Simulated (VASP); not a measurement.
# HfO2 (fluorite type) (Fm-3m) in VASP: notebook

The runs below take HfO2 (fluorite type) through single point, with r2SCAN.

Program: VASP 6.6.1. These are calculated values, not measurements. Logs are shortened: lines on timing, memory, paths and dates and some standing lists are left out, and cuts for length are marked.

### 1 The cell of the first run

It takes space group Fm-3m (No. 225, cubic). The conventional cell has a = 4.958 Å, b = 4.958 Å, c = 4.958 Å, α = 90.00°, β = 90.00°, γ = 90.00°. Within 2.8 Å of Hf (site symmetry m-3m) lie 8 O at 2.15 Å. O (site symmetry -43m) has 4 Hf at 2.15 Å and 6 O at 2.48 Å within 2.8 Å.

### 2 Single point, r2SCAN

File POSCAR:

```
HfO2
1.0
    0.0000000000      2.4790819471      2.4790819471
    2.4790819471      0.0000000000      2.4790819471
    2.4790819471      2.4790819471      0.0000000000
Hf O
1 2
Direct
    0.0000000000      0.0000000000      0.0000000000
    0.2500000000      0.2500000000      0.2500000000
    0.7500000000      0.7500000000      0.7500000000
```

File INCAR.step1:

```
SYSTEM = HfO2
ALGO     = Normal         ! electronic algorithm
EDIFF    = 1E-4           ! SCF threshold, eV
ENCUT    = 520            ! plane-wave cutoff, eV
GGA      = PE             ! functional
ISMEAR   = -1             ! smearing method
LASPH    = .TRUE.         ! aspherical terms in the spheres
LCHARG   = .FALSE.        ! write CHGCAR
LREAL    = .FALSE.        ! projectors in reciprocal space
LWAVE    = .TRUE.         ! write WAVECAR
NBANDS   = 18             ! bands
NELM     = 80             ! most SCF steps
PREC     = Accurate       ! precision mode
SIGMA    = 0.1            ! smearing width, eV
```

File INCAR.step2:

```
SYSTEM = HfO2
ALGO     = Normal         ! electronic algorithm
EDIFF    = 1E-7           ! SCF threshold, eV
ENCUT    = 520            ! plane-wave cutoff, eV
ISIF     = 2              ! what is computed and relaxed
ISMEAR   = -1             ! smearing method
ISTART   = 1            
LASPH    = .TRUE.         ! aspherical terms in the spheres
LCHARG   = .FALSE.        ! write CHGCAR
LMIXTAU  = .TRUE.       
LREAL    = .FALSE.        ! projectors in reciprocal space
LWAVE    = .FALSE.        ! write WAVECAR
METAGGA  = R2SCAN         ! meta-GGA
NBANDS   = 18             ! bands
NELM     = 80             ! most SCF steps
PREC     = Accurate       ! precision mode
SIGMA    = 0.1            ! smearing width, eV
```

File KPOINTS:

```
k-points
0
G
  12 12 12
  0 0 0
```

Potentials or basis: VASP PAW PBE potentials, release 64 (Hf_pv, O).

Launch:

```console
$ cat potpaw_PBE.64/Hf_pv/POTCAR potpaw_PBE.64/O/POTCAR > POTCAR
$ cp INCAR.step1 INCAR
$ mpirun -np 1 vasp_std > vasp.out
$ cp INCAR.step2 INCAR
$ mpirun -np 1 vasp_std > vasp.out
```

OUTCAR:

```text
SYSTEM = HfO2
   EDIFF = 1E-7
   ENCUT = 520
   ISIF = 2
   ISMEAR = -1
   ISTART = 1
   LASPH = .TRUE.
   LREAL = .FALSE.
   METAGGA = R2SCAN
   NELM = 80
   PREC = Accurate

 ion  position               nearest neighbor table
   1  0.000  0.000  0.000-   3 2.15   3 2.15   3 2.15   2 2.15   3 2.15   2 2.15   2 2.15   2 2.15

   2  0.250  0.250  0.250-   1 2.15   1 2.15   1 2.15   1 2.15
   3  0.750  0.750  0.750-   1 2.15   1 2.15   1 2.15   1 2.15

  LATTYP: Found a face centered cubic cell.
 ALAT       =     4.9581638942

  Lattice vectors:

 A1 = (   0.0000000000,   2.4790819471,   2.4790819471)
 A2 = (   2.4790819471,   0.0000000000,   2.4790819471)
 A3 = (   2.4790819471,   2.4790819471,   0.0000000000)

Analysis of symmetry for initial positions (statically):
=====================================================================
 Subroutine PRICEL returns:
 Original cell was already a primitive cell.

 Routine SETGRP: Setting up the symmetry group for a
 face centered cubic supercell.

 Subroutine GETGRP returns: Found 48 space group operations
 (whereof 48 operations were pure point group operations)
 out of a pool of 48 trial point group operations.

The static configuration has the point symmetry O_h .

Analysis of symmetry for dynamics (positions and initial velocities):
=====================================================================
 Subroutine PRICEL returns:
 Original cell was already a primitive cell.

 Routine SETGRP: Setting up the symmetry group for a
 face centered cubic supercell.

 Subroutine GETGRP returns: Found 48 space group operations
 (whereof 48 operations were pure point group operations)
 out of a pool of 48 trial point group operations.

The dynamic configuration has the point symmetry O_h .

 Subroutine INISYM returns: Found 48 space group operations
 (whereof 48 operations are pure point group operations),
 and found     1 'primitive' translations

----------------------------------------------------------------------------------------

                                     Primitive cell

  volume of cell :      30.4721

  direct lattice vectors                    reciprocal lattice vectors
     0.000000000  2.479081947  2.479081947    -0.201687564  0.201687564  0.201687564
     2.479081947  0.000000000  2.479081947     0.201687564 -0.201687564  0.201687564
     2.479081947  2.479081947  0.000000000     0.201687564  0.201687564 -0.201687564

  length of vectors
     3.505951312  3.505951312  3.505951312     0.349333109  0.349333109  0.349333109

[... 83 lines left out ...]
   LREAL  =      F    real-space projection
   EDIFFG = 0.1E-05   stopping-criterion for IOM
   NSW    =      0    number of steps for IOM
   IBRION =     -1    ionic relax: 0-MD 1-quasi-New 2-CG
   NFREE  =      0    steps in history (QN), initial steepest desc. (CG)
   ISIF   =      2    stress and relaxation
   ISYM   =      2    0-nonsym 1-usesym 2-fastsym
   POTIM  = 0.5000    time-step for ionic-motion
   TEBEG  =    0.0;   TEEND  =   0.0 temperature during run
   PSTRESS=    0.0 pullay stress
   NELECT =      22.0000    total number of electrons
   NUPDOWN=      -1.0000    fix difference up-down
   EMIN   =  10.00;   EMAX   =-10.00  energy-range for DOS
   EFERMI =   0.00;   METHOD = LEGACY
   ISMEAR =    -1;   SIGMA  =   0.10  broadening in eV -4-tet -1-fermi 0-gaus
   EFERMI_NEDOS =   21; number of points for ismear=-14 and -15
   IALGO  =     38    algorithm
   IMIX   =      4    mixing-type and parameters
     AMIX     =   0.40;   BMIX     =  1.00
     AMIX_MAG =   1.60;   BMIX_MAG =  1.00
  volume/ion in A,a.u.               =      10.16        68.55
  Fermi-wavevector in a.u.,A,eV,Ry     =   1.468638  2.775324 29.346384  2.156898
  Thomas-Fermi vector in A             =   2.584112
   LORBIT       =      0    0 simple, 1 ext, 2 COOP (PROOUT), +10 PAW based schemes
   METAGGA = R2SCAN    functional components
   LHFCALC =     F    Hartree Fock is set to
   AEXX    =    0.0000 exact exchange contribution
   IVDW    =     0    specifies the selected vdW correction
   LEPSILON=     F    determine dielectric tensor
   LRPA    =     F    only Hartree local field effects (RPA)
 non-spin polarized calculation
  energy-cutoff  :      520.00
  volume of cell :       30.47
 maximum number of plane-waves:       869
 NGX is ok and might be reduce to    28
   NGX = 13   NGY = 13   NGZ = 13

 number of electron      22.0000008 magnetization

 Free energy of the ion-electron system (eV)
  ---------------------------------------------------
  ext. energy  EPLUGINS =         0.00000000
  ---------------------------------------------------
  free energy    TOTEN  =       -68.49108750 eV

  energy without entropy =      -68.49108750  energy(sigma->0) =      -68.49108750

 E-fermi :   6.5936     XC(G=0): -12.9727

 val. band max:        4.4941574996   @ k =   0.5000   0.5000   0.0000
 cond. band min:       8.9865302549   @ k =   0.5000   0.5000   0.0000
 fundamental gap:      4.4923727553
 Fermi energy:         6.5935653600

 k-point     1 :       0.0000    0.0000    0.0000
  band No.  band energies     occupation
      1     -25.8393      2.00000
      2     -25.8393      2.00000
      3     -25.8393      2.00000
      4     -15.6654      2.00000
      5     -12.3221      2.00000
      6      -1.3819      2.00000
[... 481 lines left out ...]
      5     -13.1343      2.00000
      6      -0.7133      2.00000
[... 10 lines left out ...]
     17      16.0076      0.00000
     18      17.6071      0.00000

 [... further k-points ...]

------------------------ aborting loop because EDIFF is reached ----------------------------------------

  FORCE on cell =-STRESS in cart. coord.  units (eV):
  Direction    XX          YY          ZZ          XY          YZ          ZX
  --------------------------------------------------------------------------------------
  -------------------------------------------------------------------------------------
  Total        2.6408527      2.6408527      2.6408527     -0.0000000      0.0000000     -0.0000000
  in kB      138.8519940    138.8519940    138.8519940     -0.0000000      0.0000000     -0.0000000
  external PRESSURE =     138.8519940 kB  Pullay stress =       0.0000000 kB

 VOLUME and BASIS-vectors are now :
 -----------------------------------------------------------------------------
  energy-cutoff  :      520.00
  volume of cell :       30.47
      direct lattice vectors                 reciprocal lattice vectors
     0.000000000  2.479081947  2.479081947    -0.201687564  0.201687564  0.201687564
     2.479081947  0.000000000  2.479081947     0.201687564 -0.201687564  0.201687564
     2.479081947  2.479081947  0.000000000     0.201687564  0.201687564 -0.201687564

 POSITION                                       TOTAL-FORCE (eV/Angst)
 -----------------------------------------------------------------------------------
      0.00000      0.00000      0.00000         0.000000      0.000000      0.000000
      1.23954      1.23954      1.23954         0.000000      0.000000      0.000000
      3.71862      3.71862      3.71862        -0.000000     -0.000000     -0.000000
 -----------------------------------------------------------------------------------
    total drift:                                0.000000      0.000000      0.000000

  FREE ENERGIE OF THE ION-ELECTRON SYSTEM (eV)
  ---------------------------------------------------
  free  energy   TOTEN  =       -68.4910874971 eV

  energy  without entropy=      -68.4910874970  energy(sigma->0) =      -68.49108750
```

OSZICAR.step1:

```text
N       E                     dE             d eps       ncg     rms          rms(c)
DAV:   1     0.922826494598E+02    0.92283E+02   -0.12964E+04  2600   0.122E+03
DAV:   2    -0.318948417940E+02   -0.12418E+03   -0.12067E+03  3316   0.293E+02
DAV:   3    -0.357717893380E+02   -0.38769E+01   -0.38627E+01  3050   0.457E+01
DAV:   4    -0.357927919394E+02   -0.21003E-01   -0.20997E-01  3152   0.369E+00
DAV:   5    -0.357929173810E+02   -0.12544E-03   -0.12544E-03  2974   0.264E-01    0.554E+01
DAV:   6    -0.302107528578E+02    0.55822E+01   -0.19088E+01  2658   0.329E+01    0.461E+01
DAV:   7    -0.301438003729E+02    0.66952E-01   -0.62648E-01  3012   0.661E+00    0.305E+01
DAV:   8    -0.301327271940E+02    0.11073E-01   -0.18491E-01  2874   0.407E+00    0.857E+00
DAV:   9    -0.301185436021E+02    0.14184E-01   -0.50564E-02  2830   0.181E+00    0.249E+00
DAV:  10    -0.301185490745E+02   -0.54724E-05   -0.29486E-03  2886   0.425E-01    0.193E-01
DAV:  11    -0.301185986618E+02   -0.49587E-04   -0.14656E-04  2862   0.108E-01
   1 F= -.30118599E+02 E0= -.30118599E+02  d E =-.306836E-09
```

It took 2.9 min on 1 thread of Intel Xeon Platinum 8259CL at 2.50GHz (Skylake/Cascade Lake), shared host; peak memory 0.19 GiB.

Results:

```yaml
Free_energy: -68.4911 eV
Pressure: 13.9 GPa
Band_gap_on_the_k_mesh: 4.49 eV
```

Levels at points of the mesh, in eV from the valence-band top:
```csv
k point,band 7,band 8,band 9,band 10,band 11,band 12,band 13,band 14,band 15,band 16
"(0.00, 0.00, 0.00)",-5.88,-5.88,-0.67,-0.67,-0.67,4.58,4.58,7.02,11.89,11.89
"(0.50, 0.00, 0.00)",-4.73,-3.17,-2.96,-1.97,-1.97,5.36,5.36,8.16,9.86,10.71
"(0.50, 0.50, 0.00)",-3.73,-3.73,-1.67,-1.67,0.00,4.49,6.39,7.83,9.30,9.30
```

Caveat: the cell stands under pressure; the PAW data sets were made with another functional, which shifts forces and pressure a little; spin-orbit coupling is left out, which moves the levels of the heavy elements.

### 3 Single point, r2SCAN

POSCAR is that of step 2.

File INCAR.step1:

```
ALGO     = Normal         # electronic algorithm
EDIFF    = 1E-4           # SCF threshold, eV
ENCUT    = 520            # plane-wave cutoff, eV
GGA      = PE             # functional
ISMEAR   = -1             # smearing method
LASPH    = True           # aspherical terms in the spheres
LCHARG   = False          # write CHGCAR
LREAL    = False          # projectors in reciprocal space
LWAVE    = True           # write WAVECAR
NBANDS   = 18             # bands
NELM     = 100            # most SCF steps
PREC     = Accurate       # precision mode
SIGMA    = 0.1            # smearing width, eV
```

File INCAR.step2:

```
ALGO     = Normal         # electronic algorithm
EDIFF    = 1E-6           # SCF threshold, eV
ENCUT    = 520            # plane-wave cutoff, eV
ISIF     = 2              # what is computed and relaxed
ISMEAR   = -1             # smearing method
ISTART   = 1            
LASPH    = True           # aspherical terms in the spheres
LCHARG   = False          # write CHGCAR
LMIXTAU  = True         
LREAL    = False          # projectors in reciprocal space
LWAVE    = False          # write WAVECAR
METAGGA  = R2SCAN         # meta-GGA
NBANDS   = 18             # bands
NELM     = 100            # most SCF steps
PREC     = Accurate       # precision mode
SIGMA    = 0.1            # smearing width, eV
```

File KPOINTS:

```
k-points
0
Gamma
  12 12 12
```

Potentials or basis: VASP PAW PBE potentials, release 64 (Hf_pv, O).

Launch:

```console
$ cat potpaw_PBE.64/Hf_pv/POTCAR potpaw_PBE.64/O/POTCAR > POTCAR
$ cp INCAR.step1 INCAR
$ mpirun -np 1 vasp_std > vasp.out
$ cp INCAR.step2 INCAR
$ mpirun -np 1 vasp_std > vasp.out
```

OUTCAR:

```text
EDIFF = 1E-6
   ENCUT = 520
   ISIF = 2
   ISMEAR = -1
   ISTART = 1
   LASPH = True
   LREAL = False
   METAGGA = R2SCAN
   NELM = 100
   PREC = Accurate

 ion  position               nearest neighbor table
   1  0.000  0.000  0.000-   3 2.15   3 2.15   3 2.15   2 2.15   3 2.15   2 2.15   2 2.15   2 2.15

   2  0.250  0.250  0.250-   1 2.15   1 2.15   1 2.15   1 2.15
   3  0.750  0.750  0.750-   1 2.15   1 2.15   1 2.15   1 2.15

  LATTYP: Found a face centered cubic cell.
 ALAT       =     4.9581638942

  Lattice vectors:

 A1 = (   0.0000000000,   2.4790819471,   2.4790819471)
 A2 = (   2.4790819471,   0.0000000000,   2.4790819471)
 A3 = (   2.4790819471,   2.4790819471,   0.0000000000)

Analysis of symmetry for initial positions (statically):
=====================================================================
 Subroutine PRICEL returns:
 Original cell was already a primitive cell.

 Routine SETGRP: Setting up the symmetry group for a
 face centered cubic supercell.
[... 160 lines left out ...]

 Free energy of the ion-electron system (eV)
  ---------------------------------------------------
  ext. energy  EPLUGINS =         0.00000000
  ---------------------------------------------------
  free energy    TOTEN  =       -68.49108688 eV

  energy without entropy =      -68.49108688  energy(sigma->0) =      -68.49108688

 E-fermi :   6.5938     XC(G=0): -12.9729

 val. band max:        4.4937332598   @ k =   0.5000   0.5000   0.0000
 cond. band min:       8.9865558663   @ k =   0.5000   0.5000   0.0000
 fundamental gap:      4.4928226065
 Fermi energy:         6.5937646631

 k-point     1 :       0.0000    0.0000    0.0000
  band No.  band energies     occupation
      1     -25.8393      2.00000
      2     -25.8393      2.00000
      3     -25.8393      2.00000
      4     -15.6659      2.00000
      5     -12.3225      2.00000
      6      -1.3822      2.00000
[... 481 lines left out ...]
      5     -13.1346      2.00000
      6      -0.7136      2.00000
[... 10 lines left out ...]
     17      16.0079      0.00000
     18      17.6073      0.00000

 [... further k-points ...]
[... 5 lines left out ...]
  --------------------------------------------------------------------------------------
  -------------------------------------------------------------------------------------
  Total        2.6435813      2.6435813      2.6435813     -0.0000000     -0.0000000      0.0000000
  in kB      138.9954572    138.9954572    138.9954572     -0.0000000     -0.0000000      0.0000000
  external PRESSURE =     138.9954572 kB  Pullay stress =       0.0000000 kB

 VOLUME and BASIS-vectors are now :
 -----------------------------------------------------------------------------
  energy-cutoff  :      520.00
  volume of cell :       30.47
      direct lattice vectors                 reciprocal lattice vectors
     0.000000000  2.479081947  2.479081947    -0.201687564  0.201687564  0.201687564
     2.479081947  0.000000000  2.479081947     0.201687564 -0.201687564  0.201687564
     2.479081947  2.479081947  0.000000000     0.201687564  0.201687564 -0.201687564

 POSITION                                       TOTAL-FORCE (eV/Angst)
 -----------------------------------------------------------------------------------
      0.00000      0.00000      0.00000        -0.000000     -0.000000      0.000000
      1.23954      1.23954      1.23954         0.000000     -0.000000      0.000000
      3.71862      3.71862      3.71862         0.000000      0.000000     -0.000000
 -----------------------------------------------------------------------------------
    total drift:                                0.000000      0.000000      0.000000

  FREE ENERGIE OF THE ION-ELECTRON SYSTEM (eV)
  ---------------------------------------------------
  free  energy   TOTEN  =       -68.4910868753 eV

  energy  without entropy=      -68.4910868752  energy(sigma->0) =      -68.49108688
```

OUTCAR.step1:

```text
EDIFF = 1E-4
   ENCUT = 520
   GGA = PE
   ISMEAR = -1
   LASPH = True
   LREAL = False
[... 728 lines left out ...]
      0.00000      0.00000      0.00000        -0.000000      0.000000     -0.000000
      1.23954      1.23954      1.23954        -0.000000     -0.000000      0.000000
      3.71862      3.71862      3.71862         0.000000      0.000000     -0.000000
 -----------------------------------------------------------------------------------
    total drift:                                0.000000      0.000000      0.000000

  FREE ENERGIE OF THE ION-ELECTRON SYSTEM (eV)
  ---------------------------------------------------
  free  energy   TOTEN  =       -30.1185986618 eV

  energy  without entropy=      -30.1185986615  energy(sigma->0) =      -30.11859866
```

It took 4 min on 1 thread of Intel Xeon Platinum 8259CL at 2.50GHz (Skylake/Cascade Lake), shared host; peak memory 0.19 GiB.

Results:

* Free energy: -68.4911 eV
* Pressure: 13.9 GPa
* Band gap on the k mesh: 4.49 eV

Caveat: the cell stands under pressure; the PAW data sets were made with another functional, which shifts forces and pressure a little; spin-orbit coupling is left out, which moves the levels of the heavy elements.

### 4 Single point, r2SCAN

This run uses another cell than the first one, of 10.49 Å³/atom.

File POSCAR:

```
HfO2
1.0
    0.0000000000      2.5057407862      2.5057407862
    2.5057407862      0.0000000000      2.5057407862
    2.5057407862      2.5057407862      0.0000000000
Hf O
1 2
Direct
    0.0000000000      0.0000000000      0.0000000000
    0.2500000000      0.2500000000      0.2500000000
    0.7500000000      0.7500000000      0.7500000000
```

File INCAR.step1:

```
SYSTEM = HfO2
ALGO = Normal ; EDIFF = 1E-4
ENCUT = 520 ; GGA = PE
ISMEAR = -1 ; LASPH = .TRUE.
LCHARG = .FALSE. ; LREAL = .FALSE.
LWAVE = .TRUE. ; NBANDS = 18
NELM = 60 ; PREC = Accurate
SIGMA = 0.1
```

File INCAR.step2:

```
SYSTEM = HfO2
ALGO = Normal ; EDIFF = 1E-6
ENCUT = 520 ; ISIF = 2
ISMEAR = -1 ; ISTART = 1
LASPH = .TRUE. ; LCHARG = .FALSE.
LMIXTAU = .TRUE. ; LREAL = .FALSE.
LWAVE = .FALSE. ; METAGGA = R2SCAN
NBANDS = 18 ; NELM = 60
PREC = Accurate ; SIGMA = 0.1
```

File KPOINTS:

```
k-points
0
G
  12 12 12
  0 0 0
```

Launch:

```console
$ cat potpaw_PBE.64/Hf_pv/POTCAR potpaw_PBE.64/O/POTCAR > POTCAR
$ cp INCAR.step1 INCAR
$ mpirun -np 1 vasp_std > vasp.out
$ cp INCAR.step2 INCAR
$ mpirun -np 1 vasp_std > vasp.out
```

Wall time 3.5 min (1 thread of Intel Xeon Platinum 8259CL at 2.50GHz (Skylake/Cascade Lake), shared host); peak memory 0.19 GiB.

It converged, with:

| Quantity | Value |
| --- | --- |
| Free energy | -68.5467 eV |
| Pressure | 3.8 GPa |
| Band gap on the k mesh | 4.40 eV |

Levels at points of the mesh, in eV from the valence-band top:
```csv
k point,band 9,band 10,band 11,band 12,band 13,band 14
"(0.00, 0.00, 0.00)",-0.65,-0.65,-0.65,4.50,4.50,6.75
"(0.50, 0.00, 0.00)",-2.89,-1.94,-1.94,5.24,5.24,7.83
"(0.50, 0.50, 0.00)",-1.61,-1.61,0.00,4.40,6.21,7.51
```

Caveat: the cell stands under pressure; the PAW data sets were made with another functional, which shifts forces and pressure a little; spin-orbit coupling is left out, which moves the levels of the heavy elements. A k mesh can miss the band edges.
